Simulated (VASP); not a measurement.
SnS2:

```xyz
3
Lattice="3.6608 0.0000 0.0000 -1.8304 3.1703 0.0000 0.0000 0.0000 5.9618" Properties=species:S:1:pos:R:3 pbc="T T T"
Sn    0.0000    0.0000    0.0000
S     0.0000    2.1135    1.4642
S     1.8304    1.0568    4.4976
```

Base run:

```yaml
Program: VASP 6.6.1
Functional: PBE
Potentials_or_basis: VASP PAW PBE potentials, release 64 (Sn_d, S)
Cutoff: 500 eV
k_mesh: 5 × 5 × 5
Occupations: gaussian, width 0.01 eV
Spin: no spin polarisation
```

Its results: band gap on the k mesh 1.57 eV (least direct gap 1.96 eV); pressure 3.1 GPa; largest force 0.200 eV/Å.

Task: After a change of settings the same cell gave: band gap on the k mesh 1.51 eV (least direct gap 1.92 eV); pressure 3.0 GPa; largest force 0.209 eV/Å. Which change was it?
A. k mesh from 5 × 5 × 5 to 6 × 6 × 4
B. k mesh from 5 × 5 × 5 to 2 × 2 × 2
C. k mesh from 5 × 5 × 5 to 3 × 3 × 3

Result: A.

Caveats: the cell stands under pressure; spin-orbit coupling is left out, which moves the levels of the heavy elements; this functional lacks dispersion, which binds layers or chains, so the pressure and a relaxed spacing across them are unreliable.

Time and hardware: 5 timed runs behind this (PBE single point; inputs of 3 atoms) needed 12 to 36 s of wall time each (median 26 s), on one MPI rank of Intel Xeon Platinum 8259CL (Skylake/Cascade Lake). Launch command: `mpirun -np 1 vasp_std > vasp.out`. The hosts were shared with other jobs.
